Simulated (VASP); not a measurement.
# Hf2TaN4 (P-3m1) in VASP: single point with PBE

Aim: the single point of Hf2TaN4 with PBE.

All numbers are computed with VASP 6.6.1; they aren't measurements. Logs are shortened: lines on timing, memory, paths and dates and some standing lists are left out, and cuts for length are marked.

## Step 1: The cell of the first run

Symmetry: P-3m1, No. 164, trigonal system. Conventional cell: a = 3.457 Å, b = 3.457 Å, c = 8.918 Å, α = 90.00°, β = 90.00°, γ = 120.00°. Hf (site symmetry 3m) has 5 N at 2.04 to 2.44 Å within 2.7 Å. Ta (site symmetry -3m) has 6 N at 2.19 Å within 2.9 Å. Within 2.8 Å of N (site symmetry 3m) lie 1 Hf at 2.11 Å and 3 Ta at 2.19 Å and 3 N at 2.70 Å. Within 2.7 Å of N (site symmetry 3m) lie 4 Hf at 2.04 to 2.44 Å.

The cell was generated, and may not be a known phase.

## Step 2: Single point, PBE

INCAR reads:

```
PREC = Accurate
ENCUT = 600
EDIFF = 1E-6
ISMEAR = 0
SIGMA = 0.15
LREAL = False
LASPH = True
NELM = 120
ALGO = Normal
ISIF = 2
LWAVE = False
LCHARG = False
GGA = PE
NBANDS = 34
GGA_COMPAT = False
```

KPOINTS reads:

```
regular mesh
0
Gamma
  4 4 1
```

POSCAR reads:

```
Hf2TaN4
1.0
    3.4571025805      0.0000000000      0.0000000000
   -1.7285512902      2.9939386582      0.0000000000
    0.0000000000      0.0000000000      8.9183085120
Hf Ta N
2 1 4
Direct
    0.6666666667      0.3333333333      0.6611054904
    0.3333333333      0.6666666667      0.3388945096
    0.0000000000      0.0000000000      0.0000000000
    0.6666666667      0.3333333333      0.8979213641
    0.3333333333      0.6666666667      0.1020786359
    0.6666666667      0.3333333333      0.3880047332
    0.3333333333      0.6666666667      0.6119952668
```

Potentials or basis: VASP PAW PBE potentials, release 64 (Hf_pv, Ta_pv, N).

Launch:

```sh
> cat potpaw_PBE.64/Hf_pv/POTCAR potpaw_PBE.64/Ta_pv/POTCAR potpaw_PBE.64/N/POTCAR > POTCAR
> mpirun -np 1 vasp_std > vasp.out
```

OUTCAR:

```text
PREC = Accurate
   ENCUT = 600
   EDIFF = 1E-6
   ISMEAR = 0
   LREAL = False
   LASPH = True
   NELM = 120
   ISIF = 2
   GGA = PE

 ion  position               nearest neighbor table
   1  0.667  0.333  0.661-   7 2.04   7 2.04   7 2.04   4 2.11   6 2.44   2 3.50   2 3.50   2 3.50
                             3 3.62   3 3.62   3 3.62
   2  0.333  0.667  0.339-   6 2.04   6 2.04   6 2.04   5 2.11   7 2.44   1 3.50   1 3.50   1 3.50
                             3 3.62   3 3.62   3 3.62
   3  0.000  0.000  0.000-   4 2.19   5 2.19   5 2.19   4 2.19   4 2.19   5 2.19   1 3.62   2 3.62
                             2 3.62   1 3.62   2 3.62   1 3.62
   4  0.667  0.333  0.898-   1 2.11   3 2.19   3 2.19   3 2.19
   5  0.333  0.667  0.102-   2 2.11   3 2.19   3 2.19   3 2.19
   6  0.667  0.333  0.388-   2 2.04   2 2.04   2 2.04   1 2.44
   7  0.333  0.667  0.612-   1 2.04   1 2.04   1 2.04   2 2.44

  LATTYP: Found a hexagonal cell.
 ALAT       =     3.4571025805
 C/A-ratio  =     2.5797060701

  Lattice vectors:

 A1 = (   3.4571025805,   0.0000000000,   0.0000000000)
 A2 = (  -1.7285512902,   2.9939386582,   0.0000000000)
 A3 = (   0.0000000000,   0.0000000000,   8.9183085120)

Analysis of symmetry for initial positions (statically):
=====================================================================
 Subroutine PRICEL returns:
 Original cell was already a primitive cell.

 Routine SETGRP: Setting up the symmetry group for a
 hexagonal supercell.

 Subroutine GETGRP returns: Found 12 space group operations
 (whereof 12 operations were pure point group operations)
 out of a pool of 24 trial point group operations.

The static configuration has the point symmetry D_3d.

Analysis of symmetry for dynamics (positions and initial velocities):
=====================================================================
 Subroutine PRICEL returns:
 Original cell was already a primitive cell.

 Routine SETGRP: Setting up the symmetry group for a
 hexagonal supercell.

 Subroutine GETGRP returns: Found 12 space group operations
 (whereof 12 operations were pure point group operations)
 out of a pool of 24 trial point group operations.

The dynamic configuration has the point symmetry D_3d.

 Subroutine INISYM returns: Found 12 space group operations
 (whereof 12 operations are pure point group operations),
 and found     1 'primitive' translations

----------------------------------------------------------------------------------------

                                     Primitive cell

  volume of cell :      92.3076

  direct lattice vectors                    reciprocal lattice vectors
     3.457102580  0.000000000  0.000000000     0.289259568  0.167004090  0.000000000
    -1.728551290  2.993938658  0.000000000     0.000000000  0.334008179  0.000000000
     0.000000000  0.000000000  8.918308512     0.000000000  0.000000000  0.112128886

  length of vectors
     3.457102580  3.457102580  8.918308512     0.334008179  0.334008179  0.112128886

  position of ions in fractional coordinates (direct lattice)
     0.666666667  0.333333333  0.661105490
     0.333333333  0.666666667  0.338894510
     0.000000000  0.000000000  0.000000000
     0.666666667  0.333333333  0.897921364
     0.333333333  0.666666667  0.102078636
     0.666666667  0.333333333  0.388004733
     0.333333333  0.666666667  0.611995267

  ion indices of the primitive-cell ions
   primitive index   ion index
                 1           1
                 2           2
                 3           3
                 4           4
                 5           5
                 6           6
                 7           7

----------------------------------------------------------------------------------------

 KPOINTS: regular mesh

Automatic generation of k-mesh.
 Grid dimensions read from file:
 generate k-points for:    4    4    1

 Generating k-lattice:

  Cartesian coordinates                     Fractional coordinates (reciprocal lattice)
     0.072314892  0.041751022  0.000000000     0.250000000  0.000000000  0.000000000
     0.000000000  0.083502045  0.000000000     0.000000000  0.250000000  0.000000000
     0.000000000  0.000000000  0.112128886     0.000000000  0.000000000  1.000000000

  Length of vectors
     0.083502045  0.083502045  0.112128886

  Shift w.r.t. Gamma in fractional coordinates (k-lattice)
     0.000000000  0.000000000  0.000000000

 Subroutine IBZKPT returns following result:
 ===========================================

 Found      4 irreducible k-points:

 Following reciprocal coordinates:
            Coordinates               Weight
  0.000000  0.000000  0.000000      1.000000
  0.250000  0.000000  0.000000      6.000000
  0.500000  0.000000  0.000000      3.000000
  0.250000  0.250000  0.000000      6.000000
   k-points           NKPTS =      4   k-points in BZ     NKDIM =      4   number of bands    NBANDS=     34
   number of dos      NEDOS =    301   number of ions     NIONS =      7
   total plane-waves  NPLWV =  56448
   dimension x,y,z NGX =    28 NGY =   28 NGZ =   72
   dimension x,y,z NGXF=    56 NGYF=   56 NGZF=  144
   ions per type =               2   1   4
   NGX,Y,Z   is equivalent  to a cutoff of  13.46, 13.46, 13.42 a.u.
   NGXF,Y,Z  is equivalent  to a cutoff of  26.93, 26.93, 26.84 a.u.
 SYSTEM =  unknown system
   PREC   = accura    normal or accurate (medium, high low for compatibility)
   ISTART =      0    job   : 0-new  1-cont  2-samecut
   ICHARG =      2    charge: 1-file 2-atom 10-const
   ISPIN  =      1    spin polarized calculation?
   LNONCOLLINEAR =      F non collinear calculations
   LSORBIT =      F    spin-orbit coupling
   LASPH  =      T    aspherical Exc in radial PAW
   ENCUT  =  600.0 eV  44.10 Ry    6.64 a.u.   6.90  6.90 17.81*2*pi/ulx,y,z
   NELM   =    120;   NELMIN=  2; NELMDL= -5     # of ELM steps
   EDIFF  = 0.1E-05   stopping-criterion for ELM
   LREAL  =      F    real-space projection
[... 7 lines left out ...]
   TEBEG  =    0.0;   TEEND  =   0.0 temperature during run
   PSTRESS=    0.0 pullay stress
   NELECT =      51.0000    total number of electrons
   NUPDOWN=      -1.0000    fix difference up-down
   EMIN   =  10.00;   EMAX   =-10.00  energy-range for DOS
   EFERMI =   0.00;   METHOD = LEGACY
   ISMEAR =     0;   SIGMA  =   0.15  broadening in eV -4-tet -1-fermi 0-gaus
   EFERMI_NEDOS =   21; number of points for ismear=-14 and -15
   IALGO  =     38    algorithm
   IMIX   =      4    mixing-type and parameters
     AMIX     =   0.40;   BMIX     =  1.00
     AMIX_MAG =   1.60;   BMIX_MAG =  1.00
  volume/ion in A,a.u.               =      13.19        88.99
  Fermi-wavevector in a.u.,A,eV,Ry     =   1.343339  2.538543 24.552530  1.804560
  Thomas-Fermi vector in A             =   2.471421
   LORBIT       =      0    0 simple, 1 ext, 2 COOP (PROOUT), +10 PAW based schemes
   GGA     = PE    functional components
   LHFCALC =     F    Hartree Fock is set to
   AEXX    =    0.0000 exact exchange contribution
   IVDW    =     0    specifies the selected vdW correction
   LEPSILON=     F    determine dielectric tensor
   LRPA    =     F    only Hartree local field effects (RPA)
 non-spin polarized calculation
 Gauss-broadening in eV      SIGMA  =   0.15
  energy-cutoff  :      600.00
  volume of cell :       92.31
 maximum number of plane-waves:      3081
 NGX is ok and might be reduce to    28
   NGX = 13   NGY = 13   NGZ = 35

 number of electron      50.9999999 magnetization

 Free energy of the ion-electron system (eV)
  ---------------------------------------------------
  ext. energy  EPLUGINS =         0.00000000
  ---------------------------------------------------
  free energy    TOTEN  =       -74.20606315 eV

  energy without entropy =      -74.19063990  energy(sigma->0) =      -74.19835153

 E-fermi :   5.7691     XC(G=0): -11.4689

 val. band max:        5.7209413832   @ k =   0.5000   0.0000   0.0000
 cond. band min:       6.1066831066   @ k =   0.0000   0.0000   0.0000
 fundamental gap:      0.3857417234
 Fermi energy:         5.7691100600

 k-point     1 :       0.0000    0.0000    0.0000
  band No.  band energies     occupation
      1     -30.3185      2.00000
      2     -30.3185      2.00000
      3     -30.2844      2.00000
      4     -25.3240      2.00000
      5     -25.1061      2.00000
      6     -25.0920      2.00000
      7     -25.0920      2.00000
      8     -25.0627      2.00000
      9     -25.0627      2.00000
     10     -10.5350      2.00000
     11      -9.6708      2.00000
     12      -9.0929      2.00000
     13      -7.8885      2.00000
     14      -0.3168      2.00000
     15      -0.2165      2.00000
     16      -0.2165      2.00000
     17       0.3785      2.00000
     18       0.5012      2.00000
     19       0.5012      2.00000
     20       0.8095      2.00000
     21       0.8095      2.00000
     22       2.0643      2.00000
     23       3.7732      2.00000
     24       3.7732      2.00000
     25       4.0036      2.00000
     26       6.1067      0.00146
     27       6.1067      0.00146
     28       6.4870      0.00000
     29       8.2386      0.00000
     30       8.2386      0.00000
     31       8.7001      0.00000
     32       8.7526      0.00000
     33       9.5707      0.00000
     34       9.5707      0.00000

 k-point     2 :       0.2500    0.0000    0.0000
  band No.  band energies     occupation
      1     -30.4374      2.00000
      2     -30.3447      2.00000
      3     -30.2657      2.00000
      4     -25.3496      2.00000
      5     -25.3123      2.00000
      6     -25.2082      2.00000
      7     -25.1438      2.00000
      8     -25.1061      2.00000
      9     -25.1055      2.00000
     10      -9.7744      2.00000
     11      -9.0594      2.00000
     12      -8.5990      2.00000
     13      -8.3140      2.00000
     14      -0.7337      2.00000
     15      -0.1476      2.00000
     16       0.1609      2.00000
     17       0.4071      2.00000
     18       0.4953      2.00000
     19       1.0336      2.00000
     20       1.1187      2.00000
     21       1.8251      2.00000
     22       1.8605      2.00000
     23       2.7854      2.00000
     24       3.1046      2.00000
     25       3.5087      2.00000
     26       6.2640      0.00000
     27       7.0942      0.00000
     28       7.4202      0.00000
     29       7.7626      0.00000
     30       8.2622      0.00000
     31       8.6548      0.00000
     32       9.1616      0.00000
     33       9.5953      0.00000
     34      10.1599      0.00000

 k-point     3 :       0.5000    0.0000    0.0000
  band No.  band energies     occupation
      1     -30.5531      2.00000
      2     -30.3708      2.00000
      3     -30.2469      2.00000
      4     -25.5304      2.00000
      5     -25.5116      2.00000
      6     -25.1941      2.00000
      7     -25.1806      2.00000
      8     -25.1497      2.00000
      9     -25.1214      2.00000
     10      -9.0423      2.00000
     11      -8.7440      2.00000
     12      -8.2529      2.00000
     13      -8.2070      2.00000
     14      -1.4419      2.00000
     15      -0.3619      2.00000
     16       0.2610      2.00000
     17       1.0432      2.00000
     18       1.2771      2.00000
     19       1.5961      2.00000
     20       1.6295      2.00000
     21       2.2101      2.00000
     22       2.5481      2.00000
     23       2.8080      2.00000
     24       2.9989      2.00000
     25       3.1109      2.00000
     26       5.7209      1.35027
     27       6.8453      0.00000
     28       7.2855      0.00000
     29       7.4609      0.00000
     30       7.9884      0.00000
     31       8.7358      0.00000
     32       9.1544      0.00000
     33       9.3326      0.00000
     34       9.5620      0.00000

 k-point     4 :       0.2500    0.2500    0.0000
  band No.  band energies     occupation
      1     -30.5081      2.00000
      2     -30.4170      2.00000
      3     -30.2470      2.00000
      4     -25.4610      2.00000
      5     -25.4511      2.00000
      6     -25.2698      2.00000
      7     -25.2240      2.00000
      8     -25.1722      2.00000
      9     -25.1183      2.00000
     10      -8.9111      2.00000
     11      -8.6652      2.00000
     12      -8.4013      2.00000
     13      -8.2183      2.00000
     14      -0.5373      2.00000
     15      -0.4564      2.00000
     16       0.3523      2.00000
     17       0.7133      2.00000
     18       0.8421      2.00000
     19       1.4579      2.00000
     20       1.7360      2.00000
     21       1.9897      2.00000
     22       2.0446      2.00000
     23       2.5609      2.00000
     24       3.0477      2.00000
     25       3.2412      2.00000
     26       5.4919      1.99104
     27       6.9502      0.00000
     28       7.1590      0.00000
     29       7.2739      0.00000
     30       7.6999      0.00000
     31       8.6929      0.00000
     32       9.0611      0.00000
     33       9.2411      0.00000
     34       9.9268      0.00000

------------------------ aborting loop because EDIFF is reached ----------------------------------------

  FORCE on cell =-STRESS in cart. coord.  units (eV):
  Direction    XX          YY          ZZ          XY          YZ          ZX
  --------------------------------------------------------------------------------------
  -------------------------------------------------------------------------------------
  Total       -0.0895248     -0.0895248     -0.8596060     -0.0000000      0.0000000     -0.0000000
  in kB       -1.5538756     -1.5538756    -14.9201224     -0.0000000      0.0000000     -0.0000000
  external PRESSURE =      -6.0092912 kB  Pullay stress =       0.0000000 kB

 VOLUME and BASIS-vectors are now :
 -----------------------------------------------------------------------------
  energy-cutoff  :      600.00
  volume of cell :       92.31
      direct lattice vectors                 reciprocal lattice vectors
     3.457102580  0.000000000  0.000000000     0.289259568  0.167004090  0.000000000
    -1.728551290  2.993938658  0.000000000     0.000000000  0.334008179  0.000000000
     0.000000000  0.000000000  8.918308512     0.000000000  0.000000000  0.112128886

 POSITION                                       TOTAL-FORCE (eV/Angst)
 -----------------------------------------------------------------------------------
      1.72855      0.99798      5.89594        -0.000000      0.000000     -0.055965
     -0.00000      1.99596      3.02237         0.000000      0.000000      0.055965
      0.00000      0.00000      0.00000         0.000000      0.000000      0.000000
      1.72855      0.99798      8.00794         0.000000     -0.000000     -0.107194
     -0.00000      1.99596      0.91037        -0.000000      0.000000      0.107194
      1.72855      0.99798      3.46035        -0.000000     -0.000000     -0.051873
     -0.00000      1.99596      5.45796         0.000000      0.000000      0.051873
 -----------------------------------------------------------------------------------
    total drift:                                0.000000     -0.000000      0.000000

  FREE ENERGIE OF THE ION-ELECTRON SYSTEM (eV)
  ---------------------------------------------------
  free  energy   TOTEN  =       -74.2060631490 eV

  energy  without entropy=      -74.1906399036  energy(sigma->0) =      -74.19835153
```

Wall time 26 s (1 thread of Intel Xeon 8481C, shared host); peak memory 0.23 GiB.

Results:

| Property | Result |
| --- | --- |
| Free energy | -74.2061 eV |
| Pressure | -0.6 GPa |
| Largest force | 0.107 eV/Å |
| Band gap on the k mesh | zero (an odd number of electrons rules out a gap without spin polarisation) |

Forces in eV/Å, atoms in the order of the input:
```
Hf   0.000  0.000 -0.056
Hf   0.000  0.000  0.056
Ta   0.000  0.000  0.000
N    0.000  0.000 -0.107
N    0.000  0.000  0.107
N    0.000  0.000 -0.052
N    0.000  0.000  0.052
```

Stress tensor (GPa, compression positive):
```
-0.16  0.00  0.00
 0.00 -0.16  0.00
 0.00  0.00 -1.49
```

Caveat: the k points lie up to 0.70 Å⁻¹ apart, too coarse for converged energies and pressures of a metal; spin-orbit coupling is left out, which moves the levels of the heavy elements; an odd number of electrons without spin polarisation forces a metal; a magnetic or distorted state may lie lower.

The gap in the log of VASP goes by the Fermi energy; the results here count the filled bands.